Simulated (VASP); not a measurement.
# Be4ZnTe (P-6m2) in VASP: a series of runs

Runs on Be4ZnTe. Level: PBE. Tasks: single point.

Everything below comes from runs of VASP 6.6.1. Logs are shortened: lines on timing, memory, paths and dates and some standing lists are left out, and cuts for length are marked.

## (1) The cell of the first run

It takes space group P-6m2 (No. 187, hexagonal). Conventional cell: a = 4.545 Å, b = 4.545 Å, c = 6.094 Å, α = 90.00°, β = 90.00°, γ = 120.00°. Within 2.7 Å of Be (site symmetry 3m) lie 2 Be at 2.02 to 2.04 Å. Within 2.7 Å of Be (site symmetry -6m2) lie 2 Be at 2.04 Å and 3 Zn at 2.62 Å and 3 Te at 2.62 Å. Be (site symmetry -6m2) has 6 Be at 2.81 Å and 2 Zn at 3.05 Å within 3.7 Å. Within 3.5 Å of Zn (site symmetry -6m2) lie 11 Be at 2.62 to 3.32 Å and 3 Te at 2.62 Å. Te (site symmetry -6m2) has 3 Zn at 2.62 Å and 9 Be at 2.62 to 3.32 Å within 3.5 Å.

The cell was built from a structure type or drawn by symmetry, and may not be a known phase.

## (2) Single point, PBE

Input file INCAR:

```
SYSTEM = Be4ZnTe
PREC     = Accurate       ! precision mode
ENCUT    = 600            ! plane-wave cutoff, eV
EDIFF    = 1E-6           ! SCF threshold, eV
ISMEAR   = 0              ! smearing method
SIGMA    = 0.2            ! smearing width, eV
LREAL    = .FALSE.        ! projectors in reciprocal space
LASPH    = .TRUE.         ! aspherical terms in the spheres
NELM     = 120            ! most SCF steps
ALGO     = Normal         ! electronic algorithm
ISIF     = 2              ! what is computed and relaxed
LWAVE    = .FALSE.        ! write WAVECAR
LCHARG   = .TRUE.         ! write CHGCAR
GGA      = PE             ! functional
LELF     = .TRUE.         ! ELF
LVHAR    = .TRUE.       
NBANDS   = 22             ! bands
GGA_COMPAT= .FALSE.
```

Input file KPOINTS:

```
regular mesh
0
G
  5 5 3
  0 0 0
```

Input file POSCAR:

```
Be4ZnTe
1.0
    4.5449026364      0.0000000000      0.0000000000
   -2.2724513182      3.9360011408      0.0000000000
    0.0000000000      0.0000000000      6.0937303001
Be Zn Te
4 1 1
Direct
    0.3333333333      0.6666666667      0.1655108462
    0.3333333333      0.6666666667      0.8344891538
    0.3333333333      0.6666666667      0.5000000000
    0.6666666667      0.3333333333      0.0000000000
    0.6666666667      0.3333333333      0.5000000000
    0.0000000000      0.0000000000      0.5000000000
```

Potentials or basis: VASP PAW PBE potentials, release 64 (Be, Zn, Te).

Launch:

```sh
> cat potpaw_PBE.64/Be/POTCAR potpaw_PBE.64/Zn/POTCAR potpaw_PBE.64/Te/POTCAR > POTCAR
> mpirun -np 1 vasp_std > vasp.out
```

OUTCAR:

```text
SYSTEM = Be4ZnTe
   PREC = Accurate
   ENCUT = 600
   EDIFF = 1E-6
   ISMEAR = 0
   LREAL = .FALSE.
   LASPH = .TRUE.
   NELM = 120
   ISIF = 2
   GGA = PE

 ion  position               nearest neighbor table
   1  0.333  0.667  0.166-   2 2.02   3 2.04
   2  0.333  0.667  0.834-   1 2.02   3 2.04
   3  0.333  0.667  0.500-   1 2.04   2 2.04   5 2.62   6 2.62   5 2.62   6 2.62   6 2.62   5 2.62

   4  0.667  0.333  0.000-
   5  0.667  0.333  0.500-   3 2.62   6 2.62   3 2.62   6 2.62   6 2.62   3 2.62
   6  0.000  0.000  0.500-   3 2.62   5 2.62   3 2.62   5 2.62   5 2.62   3 2.62

  LATTYP: Found a hexagonal cell.
 ALAT       =     4.5449026364
 C/A-ratio  =     1.3407834639

  Lattice vectors:

 A1 = (   4.5449026364,   0.0000000000,   0.0000000000)
 A2 = (  -2.2724513182,   3.9360011408,   0.0000000000)
 A3 = (   0.0000000000,   0.0000000000,   6.0937303001)

Analysis of symmetry for initial positions (statically):
=====================================================================
 Subroutine PRICEL returns:
 Original cell was already a primitive cell.

 Routine SETGRP: Setting up the symmetry group for a
 hexagonal supercell.

 Subroutine GETGRP returns: Found 12 space group operations
 (whereof 12 operations were pure point group operations)
 out of a pool of 24 trial point group operations.

The static configuration has the point symmetry D_3h.

Analysis of symmetry for dynamics (positions and initial velocities):
=====================================================================
 Subroutine PRICEL returns:
 Original cell was already a primitive cell.

 Routine SETGRP: Setting up the symmetry group for a
 hexagonal supercell.

 Subroutine GETGRP returns: Found 12 space group operations
 (whereof 12 operations were pure point group operations)
 out of a pool of 24 trial point group operations.

The dynamic configuration has the point symmetry D_3h.

 Subroutine INISYM returns: Found 12 space group operations
 (whereof 12 operations are pure point group operations),
 and found     1 'primitive' translations

----------------------------------------------------------------------------------------

                                     Primitive cell

  volume of cell :     109.0092

  direct lattice vectors                    reciprocal lattice vectors
     4.544902636  0.000000000  0.000000000     0.220026716  0.127032484  0.000000000
    -2.272451318  3.936001141  0.000000000     0.000000000  0.254064967  0.000000000
     0.000000000  0.000000000  6.093730300     0.000000000  0.000000000  0.164103095

  length of vectors
     4.544902636  4.544902636  6.093730300     0.254064967  0.254064967  0.164103095

  position of ions in fractional coordinates (direct lattice)
     0.333333333  0.666666667  0.165510846
     0.333333333  0.666666667  0.834489154
     0.333333333  0.666666667  0.500000000
     0.666666667  0.333333333  0.000000000
     0.666666667  0.333333333  0.500000000
     0.000000000  0.000000000  0.500000000

  ion indices of the primitive-cell ions
   primitive index   ion index
                 1           1
                 2           2
                 3           3
                 4           4
                 5           5
                 6           6

----------------------------------------------------------------------------------------

 KPOINTS: regular mesh

Automatic generation of k-mesh.
 Grid dimensions read from file:
 generate k-points for:    5    5    3

 Generating k-lattice:

  Cartesian coordinates                     Fractional coordinates (reciprocal lattice)
     0.044005343  0.025406497  0.000000000     0.200000000 -0.000000000  0.000000000
     0.000000000  0.050812993  0.000000000     0.000000000  0.200000000  0.000000000
     0.000000000  0.000000000  0.054701032     0.000000000  0.000000000  0.333333333

  Length of vectors
     0.050812993  0.050812993  0.054701032

  Shift w.r.t. Gamma in fractional coordinates (k-lattice)
     0.000000000  0.000000000  0.000000000

 Subroutine IBZKPT returns following result:
 ===========================================

 Found     10 irreducible k-points:

 Following reciprocal coordinates:
            Coordinates               Weight
  0.000000  0.000000  0.000000      1.000000
  0.200000  0.000000  0.000000      6.000000
  0.400000  0.000000  0.000000      6.000000
  0.200000  0.200000  0.000000      6.000000
  0.400000  0.200000  0.000000      6.000000
  0.000000  0.000000  0.333333      2.000000
  0.200000  0.000000  0.333333     12.000000
  0.400000  0.000000  0.333333     12.000000
  0.200000  0.200000  0.333333     12.000000
  0.400000  0.200000  0.333333     12.000000
   k-points           NKPTS =     10   k-points in BZ     NKDIM =     10   number of bands    NBANDS=     22
   number of dos      NEDOS =    301   number of ions     NIONS =      6
   total plane-waves  NPLWV =  64800
   dimension x,y,z NGX =    36 NGY =   36 NGZ =   50
   dimension x,y,z NGXF=    72 NGYF=   72 NGZF=  100
   ions per type =               4   1   1
   NGX,Y,Z   is equivalent  to a cutoff of  13.17, 13.17, 13.64 a.u.
   NGXF,Y,Z  is equivalent  to a cutoff of  26.34, 26.34, 27.28 a.u.
 SYSTEM =  Be4ZnTe
   PREC   = accura    normal or accurate (medium, high low for compatibility)
   ISTART =      0    job   : 0-new  1-cont  2-samecut
   ICHARG =      2    charge: 1-file 2-atom 10-const
   ISPIN  =      1    spin polarized calculation?
   LNONCOLLINEAR =      F non collinear calculations
   LSORBIT =      F    spin-orbit coupling
   LASPH  =      T    aspherical Exc in radial PAW
   ENCUT  =  600.0 eV  44.10 Ry    6.64 a.u.   9.08  9.08 12.17*2*pi/ulx,y,z
   NELM   =    120;   NELMIN=  2; NELMDL= -5     # of ELM steps
   EDIFF  = 0.1E-05   stopping-criterion for ELM
   LREAL  =      F    real-space projection
   EDIFFG = 0.1E-04   stopping-criterion for IOM
   NSW    =      0    number of steps for IOM
   IBRION =     -1    ionic relax: 0-MD 1-quasi-New 2-CG
   NFREE  =      0    steps in history (QN), initial steepest desc. (CG)
   ISIF   =      2    stress and relaxation
   ISYM   =      2    0-nonsym 1-usesym 2-fastsym
   POTIM  = 0.5000    time-step for ionic-motion
   TEBEG  =    0.0;   TEEND  =   0.0 temperature during run
   PSTRESS=    0.0 pullay stress
   NELECT =      26.0000    total number of electrons
   NUPDOWN=      -1.0000    fix difference up-down
   EMIN   =  10.00;   EMAX   =-10.00  energy-range for DOS
   EFERMI =   0.00;   METHOD = LEGACY
   ISMEAR =     0;   SIGMA  =   0.20  broadening in eV -4-tet -1-fermi 0-gaus
   EFERMI_NEDOS =   21; number of points for ismear=-14 and -15
   IALGO  =     38    algorithm
   IMIX   =      4    mixing-type and parameters
     AMIX     =   0.40;   BMIX     =  1.00
     AMIX_MAG =   1.60;   BMIX_MAG =  1.00
  volume/ion in A,a.u.               =      18.17       122.61
  Fermi-wavevector in a.u.,A,eV,Ry     =   1.015262  1.918568 14.024308  1.030758
  Thomas-Fermi vector in A             =   2.148538
   LORBIT       =      0    0 simple, 1 ext, 2 COOP (PROOUT), +10 PAW based schemes
   GGA     = PE    functional components
   LHFCALC =     F    Hartree Fock is set to
   AEXX    =    0.0000 exact exchange contribution
   IVDW    =     0    specifies the selected vdW correction
   LEPSILON=     F    determine dielectric tensor
   LRPA    =     F    only Hartree local field effects (RPA)
 non-spin polarized calculation
 Gauss-broadening in eV      SIGMA  =   0.20
  energy-cutoff  :      600.00
  volume of cell :      109.01
 maximum number of plane-waves:      3656
   NGX = 19   NGY = 19   NGZ = 25

 number of electron      26.0000005 magnetization

 Free energy of the ion-electron system (eV)
  ---------------------------------------------------
  ext. energy  EPLUGINS =         0.00000000
  ---------------------------------------------------
  free energy    TOTEN  =       -12.74664531 eV

  energy without entropy =      -12.67706523  energy(sigma->0) =      -12.71185527

 E-fermi :   3.5581     XC(G=0):  -9.0550

 val. band max:        3.5457209526   @ k =   0.2000   0.0000   0.0000
 cond. band min:       3.6206242599   @ k =   0.4000   0.2000   0.0000
 fundamental gap:      0.0749033073
 Fermi energy:         3.5580515397

 k-point     1 :       0.0000    0.0000    0.0000
  band No.  band energies     occupation
      1      -9.4608      2.00000
      2      -4.4423      2.00000
      3      -4.4423      2.00000
      4      -3.9682      2.00000
      5      -3.9682      2.00000
      6      -3.9479      2.00000
[... 14 lines left out ...]
     21       7.8436      0.00000
     22       8.3230      0.00000

 k-point     2 :       0.2000    0.0000    0.0000
  band No.  band energies     occupation
      1      -9.2502      2.00000
      2      -4.4853      2.00000
      3      -4.3711      2.00000
      4      -4.0025      2.00000
      5      -3.9708      2.00000
      6      -3.9496      2.00000
[... 14 lines left out ...]
     21       8.7357      0.00000
     22       9.0592      0.00000

 k-point     3 :       0.4000    0.0000    0.0000
  band No.  band energies     occupation
      1      -8.8309      2.00000
      2      -4.5339      2.00000
      3      -4.2334      2.00000
      4      -4.0471      2.00000
      5      -4.0327      2.00000
      6      -3.9749      2.00000
[... 14 lines left out ...]
     21      10.2110      0.00000
     22      10.6939      0.00000
[... 126 lines left out ...]
 k-point     9 :       0.2000    0.2000    0.3333
  band No.  band energies     occupation
      1      -8.9141      2.00000
      2      -4.5008      2.00000
      3      -4.2525      2.00000
      4      -4.0408      2.00000
      5      -3.9841      2.00000
      6      -3.9680      2.00000
[... 14 lines left out ...]
     21       9.1450      0.00000
     22       9.5593      0.00000

 k-point    10 :       0.4000    0.2000    0.3333
  band No.  band energies     occupation
      1      -8.6737      2.00000
      2      -4.4081      2.00000
      3      -4.1729      2.00000
      4      -4.0617      2.00000
      5      -4.0478      2.00000
      6      -3.9966      2.00000
[... 14 lines left out ...]
     21       9.3798      0.00000
     22       9.9592      0.00000

------------------------ aborting loop because EDIFF is reached ----------------------------------------

  FORCE on cell =-STRESS in cart. coord.  units (eV):
  Direction    XX          YY          ZZ          XY          YZ          ZX
  --------------------------------------------------------------------------------------
  -------------------------------------------------------------------------------------
  Total        0.1145855      0.1145855      0.0043616     -0.0000000      0.0000000      0.0000000
  in kB        1.6841357      1.6841357      0.0641046     -0.0000000      0.0000000      0.0000000
  external PRESSURE =       1.1441254 kB  Pullay stress =       0.0000000 kB

 VOLUME and BASIS-vectors are now :
 -----------------------------------------------------------------------------
  energy-cutoff  :      600.00
  volume of cell :      109.01
      direct lattice vectors                 reciprocal lattice vectors
     4.544902636  0.000000000  0.000000000     0.220026716  0.127032484  0.000000000
    -2.272451318  3.936001141  0.000000000     0.000000000  0.254064967  0.000000000
     0.000000000  0.000000000  6.093730300     0.000000000  0.000000000  0.164103095

 POSITION                                       TOTAL-FORCE (eV/Angst)
 -----------------------------------------------------------------------------------
     -0.00000      2.62400      1.00858        -0.000000     -0.000000     -0.020601
     -0.00000      2.62400      5.08515        -0.000000     -0.000000      0.020601
     -0.00000      2.62400      3.04687         0.000000     -0.000000      0.000000
      2.27245      1.31200      0.00000        -0.000000     -0.000000      0.000000
      2.27245      1.31200      3.04687         0.000000     -0.000000      0.000000
      0.00000      0.00000      3.04687        -0.000000      0.000000      0.000000
 -----------------------------------------------------------------------------------
    total drift:                                0.000000     -0.000000      0.000000

  FREE ENERGIE OF THE ION-ELECTRON SYSTEM (eV)
  ---------------------------------------------------
  free  energy   TOTEN  =       -12.7466453102 eV

  energy  without entropy=      -12.6770652315  energy(sigma->0) =      -12.71185527
```

Run time: 18 s. Hardware: 1 thread of AMD EPYC 9R45 (Zen 5), shared host; peak memory 0.22 GiB.

What came out:

- Free energy: -12.7466 eV
- Pressure: 0.1 GPa
- Largest force: 0.021 eV/Å
- Band gap on the k mesh: zero (bands 13 and 14 overlap by 0.54 eV)

Forces on the atoms (eV/Å):
```
Be   0.000  0.000 -0.021
Be   0.000  0.000  0.021
Be   0.000  0.000  0.000
Be   0.000  0.000  0.000
Zn   0.000  0.000  0.000
Te   0.000  0.000  0.000
```

Caveat: semilocal functionals underestimate gaps, so a narrow gap can read as zero; spin-orbit coupling is left out, which moves the levels of the heavy elements.

[end of part 1 of 2]
